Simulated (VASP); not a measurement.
Si:

```
CELL_PARAMETERS angstrom
6.52861 0.00000 0.00000
0.00000 6.52861 0.00000
0.00000 0.00000 3.49095
ATOMIC_POSITIONS crystal
Si 0.10322 0.32960 0.24165
Si 0.89678 0.67040 0.74165
Si 0.67040 0.10322 0.99165
Si 0.32960 0.89678 0.49165
Si 0.32960 0.10322 0.00835
Si 0.67040 0.89678 0.50835
Si 0.89678 0.32960 0.75835
Si 0.10322 0.67040 0.25835
```

The cell was generated, and may not be a known phase.

```yaml
Program: VASP 6.6.1
Task: relaxation of cell and atoms
Functional: PBE
Potentials_or_basis: VASP PAW PBE potentials, release 64 (Si)
Cutoff: 600 eV
k_mesh: 4 × 4 × 6
Occupations: gaussian, width 0.1 eV
Spin: no spin polarisation
```

At the start: pressure 24.9 GPa; volume 18.60 Å³/atom.

Problem. How do energy, volume and symmetry change on relaxing?

Solution. Over 10 steps the energy falls by 300.7 meV/atom and the volume is 23.12 Å³/atom (+24.3 %); space group P4_322 (No. 95, to 0.1 Å) before and after.

The path:
| step | energy change (eV) | largest force (eV/Å) | pressure (GPa) | volume (Å³) |
| --- | --- | --- | --- | --- |
| 1 | 0.0000 | 2.0423 | 24.91 | 148.79 |
| 2 | -0.3749 | 1.4741 | -9.23 | 220.10 |
| 3 | -2.2836 | 0.6439 | 0.47 | 179.61 |
| 4 | -2.2863 | 0.6066 | 0.86 | 178.76 |
| 5 | -2.2866 | 0.5782 | 1.16 | 178.12 |
| 6 | -2.3806 | 0.2853 | 0.15 | 182.42 |
| 7 | -2.3889 | 0.2770 | -0.17 | 184.17 |
| 8 | -2.4049 | 0.0463 | 0.12 | 184.37 |
| 9 | -2.4050 | 0.0441 | 0.14 | 184.38 |
| 10 | -2.4060 | 0.0360 | -0.12 | 184.92 |

Final structure:
```yaml
crystal:
  lattice:
    - [7.00127, 0.00000, 0.00000]
    - [0.00000, 7.00127, 0.00000]
    - [0.00000, 0.00000, 3.77260]
  atoms:
    - { symbol: Si, position: [0.10549, 0.32914, 0.24144] }
    - { symbol: Si, position: [0.89451, 0.67086, 0.74144] }
    - { symbol: Si, position: [0.67086, 0.10549, 0.99144] }
    - { symbol: Si, position: [0.32914, 0.89451, 0.49144] }
    - { symbol: Si, position: [0.32914, 0.10549, 0.00856] }
    - { symbol: Si, position: [0.67086, 0.89451, 0.50856] }
    - { symbol: Si, position: [0.89451, 0.32914, 0.75856] }
    - { symbol: Si, position: [0.10549, 0.67086, 0.25856] }
```

Caveat: the volume moved by over 15 % at a fixed basis, so the end points are rough.

Timing: the PBE cell relaxation behind this (8 atoms in its input) took 7.6 min of wall time on one MPI rank of Intel Xeon Platinum 8488C (Sapphire Rapids). Launch command: `mpirun -np 1 vasp_std > vasp.out`. The host was shared, so the time is rough.
